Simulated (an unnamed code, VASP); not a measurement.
# Two plane-wave programs on C3F4

INCAR

```
SYSTEM = C3F4
ALGO     = Normal         ! electronic algorithm
EDIFF    = 1E-6           ! SCF threshold, eV
ENCUT    = 520            ! plane-wave cutoff, eV
GGA      = PE             ! functional
ISIF     = 2              ! what is computed and relaxed
ISMEAR   = 0              ! smearing method
LASPH    = .TRUE.         ! aspherical terms in the spheres
LCHARG   = .FALSE.        ! write CHGCAR
LREAL    = Auto         
LUSENCCL = .FALSE.      
LWAVE    = .FALSE.        ! write WAVECAR
NBANDS   = 100            ! bands
NELM     = 100            ! most SCF steps
PREC     = Accurate       ! precision mode
SIGMA    = 0.1            ! smearing width, eV
```

File KPOINTS:

```
k-points
0
G
  2 4 2
  0 0 0
```

File POSCAR:

```
C3F4
1.0
    8.2820000000      0.0000000000      0.0000000000
    0.0000000000      5.1400000000      0.0000000000
    0.0000000000      0.0000000000      8.2680000000
C F
12 16
Direct
    0.0000000000      0.9128000000      0.7500000000
    0.5000000000      0.5872000000      0.2500000000
    0.0000000000      0.0872000000      0.2500000000
    0.5000000000      0.4128000000      0.7500000000
    0.9446000000      0.6611000000      0.6950000000
    0.5554000000      0.8389000000      0.1950000000
    0.4446000000      0.8389000000      0.3050000000
    0.0554000000      0.6611000000      0.8050000000
    0.0554000000      0.3389000000      0.3050000000
    0.4446000000      0.1611000000      0.8050000000
    0.5554000000      0.1611000000      0.6950000000
    0.9446000000      0.3389000000      0.1950000000
    0.0911300000      0.0759000000      0.6573700000
    0.4088700000      0.4241000000      0.1573700000
    0.5911300000      0.4241000000      0.3426300000
    0.9088700000      0.0759000000      0.8426300000
    0.9088700000      0.9241000000      0.3426300000
    0.5911300000      0.5759000000      0.8426300000
    0.4088700000      0.5759000000      0.6573700000
    0.0911300000      0.9241000000      0.1573700000
    0.8475200000      0.5353000000      0.5977000000
    0.6524800000      0.9647000000      0.0977000000
    0.3475200000      0.9647000000      0.4023000000
    0.1524800000      0.5353000000      0.9023000000
    0.1524800000      0.4647000000      0.4023000000
    0.3475200000      0.0353000000      0.9023000000
    0.6524800000      0.0353000000      0.5977000000
    0.8475200000      0.4647000000      0.0977000000
```

Input for the unnamed code:

```yaml
crystal:
  lattice:
    - [8.282, 0.0, 0.0]
    - [0.0, 5.14, 0.0]
    - [0.0, 0.0, 8.268]
  atoms:
    - { symbol: C, position: [0.0, 0.9128, 0.75] }
    - { symbol: C, position: [0.5, 0.5872, 0.25] }
    - { symbol: C, position: [0.0, 0.0872, 0.25] }
    - { symbol: C, position: [0.5, 0.4128, 0.75] }
    - { symbol: C, position: [0.9446, 0.6611, 0.695] }
    - { symbol: C, position: [0.5554, 0.8389, 0.195] }
    - { symbol: C, position: [0.4446, 0.8389, 0.305] }
    - { symbol: C, position: [0.0554, 0.6611, 0.805] }
    - { symbol: C, position: [0.0554, 0.3389, 0.305] }
    - { symbol: C, position: [0.4446, 0.1611, 0.805] }
    - { symbol: C, position: [0.5554, 0.1611, 0.695] }
    - { symbol: C, position: [0.9446, 0.3389, 0.195] }
    - { symbol: F, position: [0.09113, 0.0759, 0.65737] }
    - { symbol: F, position: [0.40887, 0.4241, 0.15737] }
    - { symbol: F, position: [0.59113, 0.4241, 0.34263] }
    - { symbol: F, position: [0.90887, 0.0759, 0.84263] }
    - { symbol: F, position: [0.90887, 0.9241, 0.34263] }
    - { symbol: F, position: [0.59113, 0.5759, 0.84263] }
    - { symbol: F, position: [0.40887, 0.5759, 0.65737] }
    - { symbol: F, position: [0.09113, 0.9241, 0.15737] }
    - { symbol: F, position: [0.84752, 0.5353, 0.5977] }
    - { symbol: F, position: [0.65248, 0.9647, 0.0977] }
    - { symbol: F, position: [0.34752, 0.9647, 0.4023] }
    - { symbol: F, position: [0.15248, 0.5353, 0.9023] }
    - { symbol: F, position: [0.15248, 0.4647, 0.4023] }
    - { symbol: F, position: [0.34752, 0.0353, 0.9023] }
    - { symbol: F, position: [0.65248, 0.0353, 0.5977] }
    - { symbol: F, position: [0.84752, 0.4647, 0.0977] }
basis:
  ecutwfc: 420
kpoints:
  mp_grid: { grid: [2, 4, 2] }
hamiltonian:
  xc: pbe
scf:
  occupations: { method: gaussian, width: 0.1 }
output:
  forces: true
  stress: true
  eigenvalues: true
```

Alike in both runs: task single point; functional PBE; k mesh 2 × 4 × 2; occupations gaussian, width 0.1 eV; no spin polarisation.

|  | VASP | unnamed code |
| --- | --- | --- |
| version | VASP 6.6.1 | unnamed code |
| potentials or method | VASP PAW PBE potentials, release 64 (C, F) | scalar-relativistic, plane waves, PAW |
| plane-wave cutoff (eV) | 520 | 420 |
| valence electrons in the cell | 160 | 160 |

VASP gave:

```
gap on the k mesh at the Fermi level (eV)                     : 5.08
least direct gap on the mesh (eV)                             : 5.13
pressure (GPa)                                                : 5.5
traceless stress, the component that is largest in VASP (GPa) : -0.11
rms of the force components (eV/Å)                            : 0.486
```

Q: Estimate the unnamed code's values.

A: gap on the k mesh at the Fermi level (eV): 5.10; least direct gap on the mesh (eV): 5.14; pressure (GPa): 4.5; traceless stress, the component that is largest in VASP (GPa): -0.08; rms of the force components (eV/Å): 0.481.

Atom by atom the forces differ by 0.214 eV/Å (rms over components). With one functional, cell and mesh, what is left measures potentials, basis and numerics.

Time and hardware:

|  | unnamed code | VASP |
| --- | --- | --- |
| wall time | 68 s | not given |
| run on | 1 thread | 1 MPI rank |
| processor | Intel Xeon at 2.5 GHz (Skylake/Cascade Lake) | AMD EPYC 7R13 (Zen 3) |
| GPUs | none | 1 NVIDIA H100 GPU |
| launch command | `dft run input.yaml --threads 1 --pin off --max-ram 2560MiB --backend cpu --events-out ev --progress --plain --runs-dir out` | `mpirun -np 1 vasp_std > vasp.out` |

Each time is that of a single run on a shared host, so it is rough. A time includes anything else that the run computed. The unnamed code was a development build.
